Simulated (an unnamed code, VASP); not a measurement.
**CoO in VASP and in the unnamed code**

INCAR

```
  PREC = Accurate
  ENCUT = 700
  EDIFF = 1E-6
  ISMEAR = 0
  SIGMA = 0.05
  LREAL = F
  LASPH = T
  NELM = 200
  ALGO = Normal
  ISIF = 2
  LWAVE = F
  LCHARG = F
  ISPIN = 2
  MAGMOM = 3 0
  LORBIT = 11
  LMAXMIX = 4
  LDAU = T
  LDAUTYPE = 2
  LDAUL = 2 -1
  LDAUU = 1 0
  LDAUJ = 0 0
  LDAUPRINT = 1
  GGA = PE
  NBANDS = 22
  GGA_COMPAT = F
```

Contents of KPOINTS:

```
Automatic mesh
0
Gamma
  16 16 16
```

Contents of POSCAR:

```
CoO
1.0
    2.6161540276      0.0000000000      0.0000000000
    0.0000000000      2.6161540276      0.0000000000
    0.0000000000      0.0000000000      2.6161540276
Co O
1 1
Direct
    0.0000000000      0.0000000000      0.0000000000
    0.5000000000      0.5000000000      0.5000000000
```

Input for the unnamed code:

```yaml
crystal:
  lattice:
    - [2.6161540276, 0.0, 0.0]
    - [0.0, 2.6161540276, 0.0]
    - [0.0, 0.0, 2.6161540276]
  atoms:
    - { symbol: Co, position: [0.0, 0.0, 0.0], spin: 3.0 }
    - { symbol: O, position: [0.5, 0.5, 0.5] }
basis:
  ecutwfc: 420
kpoints:
  mp_grid: { grid: [16, 16, 16] }
hamiltonian:
  xc: pbe
  hubbard: { sites: [{ species: Co, l: d, u_eff: 1.0 }] }
scf:
  occupations: { method: gaussian, width: 0.05 }
output:
  forces: true
  stress: true
  eigenvalues: true
  populations: true
magnetization:
  spin_polarized: true
```

Alike in both runs: task single point; functional PBE; k mesh 16 × 16 × 16; occupations gaussian, width 0.05 eV; collinear spin; Hubbard terms Co d U = 1.0 eV.

```csv
,VASP,unnamed code
version,VASP 6.6.1,unnamed code
potentials or method,"VASP PAW PBE potentials, release 64 (Co_sv, O)","scalar-relativistic, plane waves, PAW"
plane-wave cutoff (eV),700,420
valence electrons in the cell,23,23
```

```csv
,VASP,unnamed code,unnamed code less VASP
gap on the k mesh at the Fermi level (eV),0.17,0.27,+0.104
least direct gap on the mesh (eV),0.21,0.32,+0.105
pressure (GPa),5.0,6.9,+1.89
net moment per atom (μB),1.50,1.50,0.000
size of the moment on the site where the two differ most (μB),0.35,0.39,+0.034
```

Site moments also hang on the region over which each program counts them. The programs project onto different local orbitals, so the same U acts differently, and such runs can settle in different states.

Time and hardware:

- unnamed code: 18 s of wall time on 1 thread of an Arm Neoverse V1, started by `dft run input.yaml --threads 1 --pin off --max-ram 2560MiB --backend cpu --events-out ev --progress --plain --runs-dir out`.

Each run was timed once on a shared host, so it is rough. A run may also have computed things that aren't shown. The unnamed code was a development build.
